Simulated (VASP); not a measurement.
Input of a VASP 6.6.1 run:

INCAR

```
SYSTEM = AlBSb3P2
PREC = Accurate
ENCUT = 500
EDIFF = 1E-6
ISMEAR = 0
SIGMA = 0.2
LREAL = .FALSE.
LASPH = .TRUE.
NELM = 120
ALGO = Normal
ISIF = 2
LWAVE = .FALSE.
LCHARG = .FALSE.
GGA = PE
NBANDS = 24
GGA_COMPAT = .FALSE.
```

The input KPOINTS:

```
regular mesh
0
G
  4 4 3
  0 0 0
```

POSCAR

```
AlBSb3P2
1.0
    6.1615240522      0.0000000000      0.0000000000
   -3.0807620261      5.3360363552      0.0000000000
    0.0000000000      0.0000000000      8.1398510376
Al B Sb P
1 1 3 2
Direct
    0.0000000000      0.0000000000      0.0000000000
    0.0000000000      0.0000000000      0.5000000000
    0.5000000000      0.0000000000      0.0000000000
    0.0000000000      0.5000000000      0.0000000000
    0.5000000000      0.5000000000      0.0000000000
    0.0000000000      0.0000000000      0.7139639407
    0.0000000000      0.0000000000      0.2860360593
```

Potentials or basis: VASP PAW PBE potentials, release 64 (Al, B, Sb, P).

Run with:

```console
$ cat potpaw_PBE.64/Al/POTCAR potpaw_PBE.64/B/POTCAR potpaw_PBE.64/Sb/POTCAR potpaw_PBE.64/P/POTCAR > POTCAR
$ mpirun -np 1 vasp_std > vasp.out
```

Problem. Predict the pressure.

Solution. -0.2 GPa.

Problem. Predict the largest force.

Solution. 0.043 eV/Å.

Problem. Estimate the band gap on the k mesh.

Solution. Zero (an odd number of electrons rules out a gap without spin polarisation).

Stress tensor (GPa, compression positive):
```
-0.15  0.00  0.00
 0.00 -0.15  0.00
 0.00  0.00 -0.38
```

Caveat: spin-orbit coupling is left out, which moves the levels of the heavy elements; an odd number of electrons without spin polarisation forces a metal; a magnetic or distorted state may lie lower.

The PBE single point behind this (7 atoms in its input) took 64 s (wall time) on one MPI rank of Intel Xeon 8481C. The host was shared with other jobs, which can slow a run.
